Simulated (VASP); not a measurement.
A run of VASP 6.6.1 is set up as follows.

POSCAR

```
SrBeTe5
1.0
    4.8871388753      0.0000000000      0.0000000000
    0.0000000000      4.8871388753      0.0000000000
    0.0000000000      0.0000000000      9.0618983206
Sr Be Te
1 1 5
Direct
    0.0000000000      0.0000000000      0.0000000000
    0.0000000000      0.0000000000      0.5000000000
    0.5000000000      0.5000000000      0.0000000000
    0.5000000000      0.0000000000      0.6545891213
    0.0000000000      0.5000000000      0.6545891213
    0.5000000000      0.0000000000      0.3454108787
    0.0000000000      0.5000000000      0.3454108787
```

INCAR.step1

```
ALGO = Normal
EDIFF = 1E-5
ENCUT = 660
GGA = PE
GGA_COMPAT = False
ISMEAR = 0
LASPH = True
LCHARG = False
LREAL = False
LWAVE = True
NBANDS = 30
NELM = 120
PREC = Accurate
SIGMA = 0.1
```

INCAR.step2

```
ALGO = Normal
EDIFF = 1E-6
ENCUT = 660
GGA_COMPAT = False
ISIF = 2
ISMEAR = 0
ISTART = 1
LASPH = True
LCHARG = False
LMIXTAU = True
LREAL = False
LWAVE = False
METAGGA = R2SCAN
NBANDS = 30
NELM = 120
PREC = Accurate
SIGMA = 0.1
```

File KPOINTS:

```
k-points
0
Gamma
  8 8 4
```

Potentials or basis: VASP PAW PBE potentials, release 64 (Sr_sv, Be, Te).

Run with:

```console
$ cat potpaw_PBE.64/Sr_sv/POTCAR potpaw_PBE.64/Be/POTCAR potpaw_PBE.64/Te/POTCAR > POTCAR
$ cp INCAR.step1 INCAR
$ mpirun -np 1 vasp_std > vasp.out
$ cp INCAR.step2 INCAR
$ mpirun -np 1 vasp_std > vasp.out
```

**Question.** Predict the pressure.

**Answer.** -0.1 GPa.

**Question.** Estimate the largest force.

**Answer.** 0.223 eV/Å.

Stress tensor (GPa, compression positive):
```
 0.12  0.00  0.00
 0.00  0.12  0.00
 0.00  0.00 -0.69
```

Caveat: the PAW data sets were made with another functional, which shifts forces and pressure a little.

Run time: the r2SCAN single point behind this (7 atoms in its input) needed 48 min of wall time on one MPI rank of Intel Xeon 8259CL. The host was shared, so the time is rough.
